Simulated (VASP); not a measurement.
# Br (C2/m) in VASP: notebook

Runs on Br. Level: PBE+D3(BJ). Tasks: single point.

Everything below comes from runs of VASP 6.6.1. Logs are shortened: lines on timing, memory, paths and dates and some standing lists are left out, and cuts for length are marked.

## 1. The cell of the first run

Symmetry: C2/m, No. 12, monoclinic system. The conventional cell has a = 3.834 Å, b = 3.941 Å, c = 3.868 Å, α = 90.00°, β = 117.43°, γ = 90.00°. Br (site symmetry 2/m) has 4 Br at 2.75 Å within 3.6 Å.

## 2. Single point, PBE+D3(BJ)

INCAR reads:

```
PREC = Accurate ; ENCUT = 520
EDIFF = 1E-6 ; ISMEAR = 0
SIGMA = 0.15 ; LREAL = F
LASPH = T ; NELM = 80
ALGO = Normal ; ISIF = 2
LWAVE = F ; LCHARG = F
GGA = PE ; IVDW = 12
NBANDS = 10
```

KPOINTS reads:

```
Automatic mesh
0
Gamma
  22 22 22
```

POSCAR reads:

```
Br
1.0
   -1.4407236455      1.3458528376      3.4348917603
    1.3458528376     -1.4407236455      3.4348917603
    1.4027655862      1.4027655862     -3.4728498196
Br
1
Direct
    0.0000000000      0.0000000000      0.0000000000
```

Potentials or basis: VASP PAW PBE potentials, release 64 (Br).

Started as:

```sh
$ cat potpaw_PBE.64/Br/POTCAR > POTCAR
$ mpirun -np 1 vasp_std > vasp.out
```

OUTCAR:

```text
PREC = Accurate
   ENCUT = 520
   EDIFF = 1E-6
   ISMEAR = 0
   LREAL = F
   LASPH = T
   NELM = 80
   ISIF = 2
   GGA = PE
   IVDW = 12
 IVDW          = 12

 ion  position               nearest neighbor table
   1  0.000  0.000  0.000-

  Warning from LATTYP: Got some problem with cell dimensions!
  Tried to take original basis but could not verify dimensions!
  LATTYP: Found a base centered monoclinic cell.
 ALAT       =     3.8342042826
 B/A-ratio  =     1.0278049797
 C/A-ratio  =     1.0087775925
 COS(beta)  =    -0.4607255549

  Lattice vectors:

 A1 = (  -0.0379580593,   2.7486184238,  -0.0379580593)
 A2 = (   2.7486184238,  -0.0379580593,  -0.0379580593)
 A3 = (  -1.3078947783,  -1.3078947783,  -3.3969337010)

Analysis of symmetry for initial positions (statically):
=====================================================================
 Subroutine PRICEL returns:
 Original cell was already a primitive cell.

 Routine SETGRP: Setting up the symmetry group for a
 base centered monoclinic supercell.

 Subroutine GETGRP returns: Found  4 space group operations
 (whereof  4 operations were pure point group operations)
 out of a pool of  4 trial point group operations.

The static configuration has the point symmetry C_2h.

Analysis of symmetry for dynamics (positions and initial velocities):
=====================================================================
 Subroutine PRICEL returns:
 Original cell was already a primitive cell.

 Routine SETGRP: Setting up the symmetry group for a
 base centered monoclinic supercell.

 Subroutine GETGRP returns: Found  4 space group operations
 (whereof  4 operations were pure point group operations)
 out of a pool of  4 trial point group operations.

The dynamic configuration has the point symmetry C_2h.

 Subroutine INISYM returns: Found  4 space group operations
 (whereof  4 operations are pure point group operations),
 and found     1 'primitive' translations

----------------------------------------------------------------------------------------

                                     Primitive cell

  volume of cell :      25.9353

  direct lattice vectors                    reciprocal lattice vectors
    -1.440723646  1.345852838  3.434891760     0.007135794  0.365999083  0.150717938
     1.345852838 -1.440723646  3.434891760     0.365999083  0.007135794  0.150717938
     1.402765586  1.402765586 -3.472849820     0.369056533  0.369056533  0.010193244

  length of vectors
     3.960490612  3.960490612  3.999523528     0.395881478  0.395881478  0.522024282

[... 86 lines left out ...]
   POTIM  = 0.5000    time-step for ionic-motion
   TEBEG  =    0.0;   TEEND  =   0.0 temperature during run
   PSTRESS=    0.0 pullay stress
   NELECT =       7.0000    total number of electrons
   NUPDOWN=      -1.0000    fix difference up-down
   EMIN   =  10.00;   EMAX   =-10.00  energy-range for DOS
   EFERMI =   0.00;   METHOD = LEGACY
   ISMEAR =     0;   SIGMA  =   0.15  broadening in eV -4-tet -1-fermi 0-gaus
   EFERMI_NEDOS =   21; number of points for ismear=-14 and -15
   IALGO  =     38    algorithm
   IMIX   =      4    mixing-type and parameters
     AMIX     =   0.40;   BMIX     =  1.00
     AMIX_MAG =   1.60;   BMIX_MAG =  1.00
  volume/ion in A,a.u.               =      25.94       175.02
  Fermi-wavevector in a.u.,A,eV,Ry     =   1.057979  1.999291 15.229273  1.119320
  Thomas-Fermi vector in A             =   2.193272
   LORBIT       =      0    0 simple, 1 ext, 2 COOP (PROOUT), +10 PAW based schemes
   GGA     = PE    functional components
   LHFCALC =     F    Hartree Fock is set to
   AEXX    =    0.0000 exact exchange contribution
   IVDW    =    12    specifies the selected vdW correction
   LEPSILON=     F    determine dielectric tensor
   LRPA    =     F    only Hartree local field effects (RPA)
 non-spin polarized calculation
 Gauss-broadening in eV      SIGMA  =   0.15
  energy-cutoff  :      520.00
  volume of cell :       25.94
 maximum number of plane-waves:       714
 NGX is ok and might be reduce to    30

 number of electron       7.0000001 magnetization

 Free energy of the ion-electron system (eV)
  ---------------------------------------------------
  ext. energy  EPLUGINS =         0.00000000
  ---------------------------------------------------
  free energy    TOTEN  =        -1.37684621 eV

  energy without entropy =       -1.37203738  energy(sigma->0) =       -1.37444179

 E-fermi :   2.7436     XC(G=0):  -9.1552

 val. band max:        2.7416803228   @ k =  -0.2727  -0.2727   0.3636
 cond. band min:       2.7471717873   @ k =  -0.3182  -0.3182   0.4091
 fundamental gap:      0.0054914646
 Fermi energy:         2.7436241423

 k-point     1 :       0.0000    0.0000    0.0000
  band No.  band energies     occupation
      1     -14.4148      2.00000
      2       0.0154      2.00000
      3       3.7715      0.00000
      4       3.9013      0.00000
      5       7.9069      0.00000
      6      12.3179      0.00000
      7      13.3034      0.00000
      8      18.7713      0.00000
      9      18.9202      0.00000
     10      19.5535      0.00000
[... 287 lines left out ...]
 k-point    24 :      -0.4545    0.0455   -0.0000
  band No.  band energies     occupation
      1     -12.3695      2.00000
      2      -3.8573      2.00000
      3       0.3444      2.00000
      4       4.6569      0.00000
      5       8.5016      0.00000
      6      15.0569      0.00000
      7      15.2195      0.00000
      8      17.1175      0.00000
      9      19.6347      0.00000
     10      21.0932      0.00000

 [... further k-points ...]

------------------------ aborting loop because EDIFF is reached ----------------------------------------

 Edisp (eV)   -0.28143

 E8    (eV) :    -0.1116

  FORCE on cell =-STRESS in cart. coord.  units (eV):
  Direction    XX          YY          ZZ          XY          YZ          ZX
  --------------------------------------------------------------------------------------
  -------------------------------------------------------------------------------------
  Total       1.10462     1.10462     0.13027    -0.00636     0.01922     0.01922
  in kB      68.23908    68.23908     8.04734    -0.39264     1.18705     1.18705
  external pressure =       48.18 kB  Pullay stress =        0.00 kB

 VOLUME and BASIS-vectors are now :
 -----------------------------------------------------------------------------
  energy-cutoff  :      520.00
  volume of cell :       25.94
      direct lattice vectors                 reciprocal lattice vectors
    -1.440723646  1.345852838  3.434891760     0.007135794  0.365999083  0.150717938
     1.345852838 -1.440723646  3.434891760     0.365999083  0.007135794  0.150717938
     1.402765586  1.402765586 -3.472849820     0.369056533  0.369056533  0.010193244

 POSITION                                       TOTAL-FORCE (eV/Angst)
 -----------------------------------------------------------------------------------
      0.00000      0.00000      0.00000        -0.000000      0.000000      0.000000
 -----------------------------------------------------------------------------------
    total drift:                                0.000000      0.000000     -0.000000

  FREE ENERGIE OF THE ION-ELECTRON SYSTEM (eV)
  ---------------------------------------------------
  free  energy   TOTEN  =        -1.6582755011 eV

  energy  without entropy=       -1.6534666625  energy(sigma->0) =       -1.65587108
```

OSZICAR:

```text
N       E                     dE             d eps       ncg     rms          rms(c)
DAV:   1     0.211246840259E+02    0.21125E+02   -0.29691E+03 56088   0.544E+02
DAV:   2    -0.581426056590E+00   -0.21706E+02   -0.20957E+02 72362   0.980E+01
DAV:   3    -0.141252324701E+01   -0.83110E+00   -0.82343E+00 68060   0.178E+01
DAV:   4    -0.141517289720E+01   -0.26497E-02   -0.26493E-02 68886   0.120E+00
DAV:   5    -0.141518009149E+01   -0.71943E-05   -0.71941E-05 66984   0.592E-02    0.787E+00
DAV:   6    -0.138793320949E+01    0.27247E-01   -0.17743E-02 62630   0.757E-01    0.478E+00
DAV:   7    -0.137692614557E+01    0.11007E-01   -0.36462E-02 62300   0.111E+00    0.114E-01
DAV:   8    -0.137684135470E+01    0.84791E-04   -0.13393E-03 61454   0.234E-01    0.323E-02
DAV:   9    -0.137684406213E+01   -0.27074E-05   -0.14498E-05 72864   0.271E-02    0.794E-03
DAV:  10    -0.137684610443E+01   -0.20423E-05   -0.28302E-06 61770   0.106E-02    0.209E-03
DAV:  11    -0.137684621391E+01   -0.10948E-06   -0.28090E-07 42840   0.334E-03
   1 F= -.16582755E+01 E0= -.16558711E+01  d E =-.480884E-02
```

It took 22 min on 1 thread of Intel Xeon 8259CL, shared host; peak memory 0.76 GiB.

What came out:

```
Free energy                : -1.6583 eV
Pressure                   : 4.8 GPa
Band gap on the k mesh     : zero (an odd number of electrons rules out a gap without spin polarisation)
Dispersion energy per atom : -0.281 eV
```

Caveat: the stress differs along the axes, from 1 to 7 GPa; an odd number of electrons without spin polarisation forces a metal; a magnetic or distorted state may lie lower.

## 3. Single point, PBE+D3(BJ)

INCAR reads:

```
SYSTEM = Br
  PREC = Accurate
  ENCUT = 520
  EDIFF = 1E-6
  ISMEAR = 0
  SIGMA = 0.15
  LREAL = .FALSE.
  LASPH = .TRUE.
  NELM = 100
  ALGO = Normal
  ISIF = 2
  LWAVE = .FALSE.
  LCHARG = .FALSE.
  GGA = PE
  IVDW = 12
  NBANDS = 10
```

KPOINTS reads:

```
Automatic mesh
0
G
  22 22 22
  0 0 0
```

POSCAR reads:

```
Br
1.0
   -1.3078947783      1.4027655862      3.4348917603
    1.4027655862     -1.3078947783      3.4348917603
    1.3458528376      1.3458528376     -3.3969337009
Br
1
Direct
    0.0000000000      0.0000000000      0.0000000000
```

Potentials or basis: VASP PAW PBE potentials, release 64 (Br).

Started as:

```sh
$ cat potpaw_PBE.64/Br/POTCAR > POTCAR
$ mpirun -np 1 vasp_std > vasp.out
```

It took 22 min on 1 thread of Intel Xeon 8259CL, shared host; peak memory 0.76 GiB.

It converged, with:

```yaml
Free_energy: -1.6584 eV
Pressure: 4.8 GPa
Band_gap_on_the_k_mesh: zero (an odd number of electrons rules out a gap without spin polarisation)
Dispersion_energy_per_atom: -0.281 eV
```

Stress tensor (GPa, compression positive):
```
 6.82  0.06 -0.09
 0.06  6.82 -0.09
-0.09 -0.09  0.80
```

Levels at points of the mesh, in eV from the Fermi level:
```tsv
k point	band 2	band 3	band 4	band 5	band 6	band 7
(0.00, 0.00, 0.00)	-2.73	1.03	1.16	5.16	9.58	10.56
(0.50, 0.00, 0.00)	-6.82	-2.21	2.18	5.95	12.23	12.96
(0.50, 0.50, 0.00)	-5.08	-5.02	-0.88	4.75	7.64	12.71
(0.00, 0.00, 0.50)	-5.38	-4.72	-0.78	4.79	8.04	12.18
(0.50, 0.00, 0.50)	-6.77	-2.44	2.15	5.62	12.12	13.50
(0.50, 0.50, 0.50)	-5.43	0.80	0.94	8.98	9.49	12.50
```

Caveat: the stress differs along the axes, from 1 to 7 GPa; an odd number of electrons without spin polarisation forces a metal; a magnetic or distorted state may lie lower.

## 4. Single point, PBE+D3(BJ)

This run uses another cell than the first one, of 31.66 Å³/atom.

INCAR reads:

```
PREC = Accurate
ENCUT = 520
EDIFF = 1E-6
ISMEAR = 0
SIGMA = 0.15
LREAL = F
LASPH = T
NELM = 100
ALGO = Normal
ISIF = 2
LWAVE = F
LCHARG = F
GGA = PE
IVDW = 12
NBANDS = 10
```

KPOINTS reads:

```
Automatic mesh
0
Gamma
  22 22 22
```

POSCAR reads:

```
Br
1.0
   -1.3694938339      1.5116223850      3.6715357979
    1.5116223850     -1.3694938339      3.6715357979
    1.4263598404      1.4263598404     -3.6146697915
Br
1
Direct
    0.0000000000      0.0000000000      0.0000000000
```

Started as:

```sh
$ cat potpaw_PBE.64/Br/POTCAR > POTCAR
$ mpirun -np 1 vasp_std > vasp.out
```

It took 25 min on 1 thread of Intel Xeon 8259CL, shared host; peak memory 0.85 GiB.

It converged, with:

| Item | Value |
| --- | --- |
| Free energy | -1.6663 eV |
| Pressure | -2.8 GPa |
| Band gap on the k mesh | zero (an odd number of electrons rules out a gap without spin polarisation) |
| Dispersion energy per atom | -0.226 eV |

Stress tensor (GPa, compression positive):
```
-4.08 -0.26 -0.17
-0.26 -4.08 -0.17
-0.17 -0.17 -0.33
```

Levels at points of the mesh, in eV from the Fermi level:
| k point | band 1 | band 2 | band 3 | band 4 | band 5 | band 6 | band 7 | band 8 | band 9 |
| --- | --- | --- | --- | --- | --- | --- | --- | --- | --- |
| (0.00, 0.00, 0.00) | -15.65 | -1.94 | 0.72 | 0.86 | 5.64 | 10.00 | 10.14 | 15.59 | 15.78 |
| (0.50, 0.00, 0.00) | -14.31 | -5.13 | -1.49 | 1.54 | 6.91 | 11.79 | 12.30 | 14.06 | 15.02 |
| (0.50, 0.50, 0.00) | -13.08 | -3.86 | -3.79 | -0.58 | 5.94 | 8.38 | 12.80 | 13.86 | 14.63 |
| (0.00, 0.00, 0.50) | -13.09 | -4.10 | -3.54 | -0.50 | 5.97 | 8.84 | 12.08 | 13.67 | 14.32 |
| (0.50, 0.00, 0.50) | -14.28 | -5.09 | -1.72 | 1.51 | 6.55 | 11.65 | 12.85 | 14.97 | 15.11 |
| (0.50, 0.50, 0.50) | -15.45 | -3.83 | 0.59 | 0.73 | 9.13 | 9.51 | 11.36 | 16.76 | 18.36 |

Caveat: an odd number of electrons without spin polarisation forces a metal; a magnetic or distorted state may lie lower.

## 5. The runs side by side

| cell | gap on the mesh (eV) | pressure (GPa) |
| --- | --- | --- |
| a = 3.960, b = 3.960, c = 4.000 Å, angles 139.6, 139.6, 59.7°, 1 atom | none | 4.8 |
| a = 3.934, b = 3.934, c = 3.894 Å, angles 138.9, 138.9, 58.3°, 1 atom | none | 4.8 |
| a = 4.200, b = 4.200, c = 4.139 Å, angles 138.7, 138.7, 58.0°, 1 atom | none | -2.8 |

Alike in all rows: task single point; level PBE+D3(BJ); potentials or basis VASP PAW PBE potentials, release 64 (Br); no spin polarisation; k mesh 22 × 22 × 22; cutoff (eV) 520; smearing gaussian 0.15 eV.

Caveats: an odd number of electrons without spin polarisation forces a metal; a magnetic or distorted state may lie lower; the stress differs along the axes, from 1 to 7 GPa (at least some runs).

Total energies depend on the potentials used, so only differences within one code and one set of settings carry meaning.
